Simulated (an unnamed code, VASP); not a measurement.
CsPb2Br5: VASP beside the unnamed code

```
Cs Pb Br
1.0
    -4.18457    4.18457    7.64252
     4.18457   -4.18457    7.64252
     4.18457    4.18457   -7.64252
Cs Pb Br
2 4 10
Direct
  0.75000 0.75000 0.00000
  0.25000 0.25000 0.00000
  0.66321 0.83679 0.50000
  0.33679 0.16321 0.50000
  0.83679 0.33679 0.17357
  0.16321 0.66321 0.82643
  0.50000 0.50000 0.00000
  0.00000 0.00000 0.00000
  0.72065 0.52478 0.50000
  0.27935 0.47522 0.50000
  0.02478 0.22065 0.50000
  0.97522 0.77935 0.50000
  0.52478 0.02478 0.80413
  0.47522 0.97522 0.19587
  0.22065 0.72065 0.19587
  0.77935 0.27935 0.80413
```

Alike in both runs: functional PBEsol; k mesh 4 × 4 × 4; occupations gaussian, width 0.02 eV; no spin polarisation.

The unnamed code relaxed the structure, and its values are those at the end. VASP's run is a single point on that final structure, the one shown.

|  | VASP | unnamed code |
| --- | --- | --- |
| version | VASP 6.6.1 | unnamed code |
| potentials or method | VASP PAW PBE potentials, release 64 (Cs_sv, Pb_d, Br) | scalar-relativistic, plane waves, PAW |
| plane-wave cutoff (eV) | 520 | 420 |
| valence electrons in the cell | 144 | 144 |

|  | VASP | unnamed code | unnamed code less VASP |
| --- | --- | --- | --- |
| gap on the k mesh at the Fermi level (eV) | 3.00 | 3.00 | +0.004 |
| least direct gap on the mesh (eV) | 3.22 | 3.23 | +0.008 |
| pressure (GPa) | 0.0 | 0.0 | -0.03 |

VASP's potentials were made for PBE, not for PBEsol.

Spin-orbit coupling is off throughout.

How long it took:

|  | VASP | unnamed code |
| --- | --- | --- |
| wall time | not given | 58 s |
| run on | 1 core | 8 threads |
| processor | Intel Xeon 8259CL | Intel Xeon Platinum 8488C (Sapphire Rapids) |
| launch command | `mpirun -np 1 vasp_std > vasp.out` | `dft run input.yaml --threads 8 --pin off --max-ram 22528MiB --backend cpu --events-out ev --progress --plain --runs-dir out` |

Each run was timed once on a shared host, so it is rough. The unnamed code's time covers its whole relaxation, of 6 steps. The unnamed code was a development build. These times show the scale of the cost.
